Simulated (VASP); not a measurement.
Set up this calculation in VASP 6.6.1, as the native input.

- Task: single point
- Functional: PBEsol
- Dispersion: D3(BJ)
- Potentials or basis: VASP PAW PBE potentials, release 64 (S, Mo_sv)
- Cutoff: 400 eV
- k mesh: 12 × 12 × 1
- Occupations: gaussian, width 0.03 eV
- Spin: no spin polarisation
- Dipole correction: yes
- Further INCAR settings: ALGO = Normal; EDIFF = 1e-06; NBANDS = 20; NELMDL = -8

The structure of MoS2 lies in POSCAR:

```
MoS2
1.0
    3.1168845781      0.0000000000      0.0000000000
   -1.5584422891      2.6993012253      0.0000000000
    0.0000000000      0.0000000000     30.0399999981
S Mo
2 1
Direct
    0.6666666667      0.3333333333      0.2328845240
    0.6666666667      0.3333333333      0.3370222670
    0.3333333333      0.6666666667      0.2849533955
```

One way to write it, as run:

INCAR

```
SYSTEM = MoS2
ALGO = Normal
DIPOL = 0.5 0.5 0.285
EDIFF = 1E-6
ENCUT = 400
GGA = PS
GGA_COMPAT = .FALSE.
IDIPOL = 3
ISIF = 2
ISMEAR = 0
IVDW = 12
LASPH = .TRUE.
LCHARG = .FALSE.
LDIPOL = .TRUE.
LREAL = .FALSE.
LWAVE = .FALSE.
NBANDS = 20
NELM = 120
NELMDL = -8
PREC = Accurate
SIGMA = 0.03
```

KPOINTS

```
k-points
0
G
  12 12 1
  0 0 0
```

Potentials or basis: VASP PAW PBE potentials, release 64 (S, Mo_sv).

Run with:

```sh
$ cat potpaw_PBE.64/S/POTCAR potpaw_PBE.64/Mo_sv/POTCAR > POTCAR
$ mpirun -np 1 vasp_std > vasp.out
```

It gave:

```
Band gap on the k mesh     : 1.90 eV
Dispersion energy per atom : -0.250 eV
```

It took 78 s on 1 thread of Intel Xeon 8481C (shared host), peak memory 0.3 GiB.
